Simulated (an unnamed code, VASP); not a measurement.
Re in VASP and in the unnamed code

The input INCAR:

```
SYSTEM = Re
PREC = Accurate
ENCUT = 520
EDIFF = 1E-7
ISMEAR = 0
SIGMA = 0.1
LREAL = .False.
LASPH = .True.
NELM = 80
ALGO = Fast
ISIF = 2
LWAVE = .False.
LCHARG = .False.
GGA = PE
NBANDS = 14
```

The input KPOINTS:

```
regular mesh
0
Gamma
  18 18 10
  0 0 0
```

POSCAR

```
Re
1.0
    2.7748870724      0.0000000000      0.0000000000
   -1.3874435362      2.4031226973      0.0000000000
    0.0000000000      0.0000000000      4.4841279643
Re
2
Direct
    0.3333333333      0.6666666667      0.2500000000
    0.6666666667      0.3333333333      0.7500000000
```

Input for the unnamed code:

```yaml
crystal:
  lattice:
    - [2.7748870724, 0.0, 0.0]
    - [-1.3874435362, 2.4031226973, 0.0]
    - [0.0, 0.0, 4.4841279643]
  atoms:
    - { symbol: Re, position: [0.3333333333, 0.6666666667, 0.25] }
    - { symbol: Re, position: [0.6666666667, 0.3333333333, 0.75] }
basis:
  ecutwfc: 420
kpoints:
  mp_grid: { grid: [18, 18, 10] }
  band_path:
    path:
      - [[0.0, 0.0, 0.0], [0.5, 0.0, 0.0], [0.33333333, 0.33333333, 0.0], [0.0, 0.0, 0.0], [0.0, 0.0, 0.5], [0.5, 0.0, 0.5], [0.33333333, 0.33333333, 0.5], [0.0, 0.0, 0.5]]
      - [[0.5, 0.0, 0.5], [0.5, 0.0, 0.0]]
      - [[0.33333333, 0.33333333, 0.5], [0.33333333, 0.33333333, 0.0]]
    npoints: 14
hamiltonian:
  xc: pbe
scf:
  occupations: { method: gaussian, width: 0.1 }
  n_extra_bands: 6
output:
  forces: true
  stress: true
  eigenvalues: true
  populations: true
  dos: { projected: true, de: 0.02, nscf_kmesh: { grid: [27, 27, 15] } }
  bader: true
```

Alike in both runs: task single point; functional PBE; k mesh 18 × 18 × 10; occupations gaussian, width 0.1 eV; no spin polarisation.

|  | VASP | unnamed code |
| --- | --- | --- |
| version | VASP 6.6.1 | unnamed code |
| potentials or method | VASP PAW PBE potentials, release 64 (Re) | scalar-relativistic, plane waves, PAW |
| plane-wave cutoff (eV) | 520 | 420 |
| valence electrons in the cell | 14 | 30 |

The unnamed code gave:

| Item | Value |
| --- | --- |
| gap on the k mesh at the Fermi level (eV) | none |
| pressure (GPa) | 0.0 |
| traceless stress, the component that is largest in VASP (GPa) | 0.01 |

Question: What did VASP give for the same quantities?

Answer: gap on the k mesh at the Fermi level (eV): none; pressure (GPa): -0.5; traceless stress, the component that is largest in VASP (GPa): -0.10.

A gap of «none» marks a metal or a gap that the smearing closes. The functional is the same, so the differences come from potentials, cutoffs and numerics. VASP's potentials hold 14 valence electrons a cell and the unnamed code's 30, so a difference there can come from the potentials and not from the codes.

Spin-orbit coupling is off throughout.

Cost of the runs:

- unnamed code: 34 s of wall time on 1 thread of an Arm Neoverse V1, started by `dft run input.yaml --threads 1 --pin off --max-ram 2560MiB --backend cpu --events-out ev --progress --plain --runs-dir out`.

Each time is that of a single run on a shared host, so it is rough. A run may also have computed things that aren't shown. The unnamed code was a development build. These times show the scale of the cost.
